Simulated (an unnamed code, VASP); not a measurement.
**Two plane-wave programs on H4RuCl**

```
H Ru Cl
1.0
     3.58181    0.00000    0.00000
     0.00000    3.58181    0.00000
     0.00000    0.00000    4.47371
H Ru Cl
4 1 1
Direct
  0.50000 0.00000 0.00000
  0.00000 0.50000 0.00000
  0.00000 0.00000 0.40638
  0.00000 0.00000 0.59362
  0.00000 0.00000 0.00000
  0.50000 0.50000 0.50000
```

Change from the starting cell: species swapped into the RbAlF4 type (P4/mmm, No. 123).

Alike in both runs: functional PBE; k mesh 10 × 10 × 8; occupations gaussian, width 0.1 eV; collinear spin.

The unnamed code relaxed the structure, and its values are those at the end. VASP's run is a single point on that final structure, the one shown.

```csv
,VASP,unnamed code
version,VASP 6.6.1,unnamed code
potentials or method,"VASP PAW PBE potentials, release 64 (H, Ru_pv, Cl)","scalar-relativistic, plane waves, PAW"
plane-wave cutoff (eV),520,420
valence electrons in the cell,25,27
```

VASP gave:

```
gap on the k mesh at the Fermi level (eV)                     : none
pressure (GPa)                                                : -0.2
net moment per atom (μB)                                      : 0.36
size of the moment on the site where the two differ most (μB) : 1.60
```

What did the unnamed code give for the same quantities?

gap on the k mesh at the Fermi level (eV): none; pressure (GPa): 0.0; net moment per atom (μB): 0.36; size of the moment on the site where the two differ most (μB): 0.98.

Site moments also hang on the region over which each program counts them. A gap of «none» marks a metal or a gap that the smearing closes. VASP's potentials hold 25 valence electrons a cell and the unnamed code's 27, so a difference there can come from the potentials and not from the codes.

Cost of the runs:

- unnamed code: 64 s of wall time on 1 thread of an Arm Neoverse V2, started by `dft run input.yaml --threads 1 --pin off --max-ram 2560MiB --backend cpu --events-out ev --progress --plain --runs-dir out`.

Each time is that of a single run on a shared host, so it is rough. The unnamed code's time covers its whole relaxation, of 4 steps. The unnamed code was a development build.
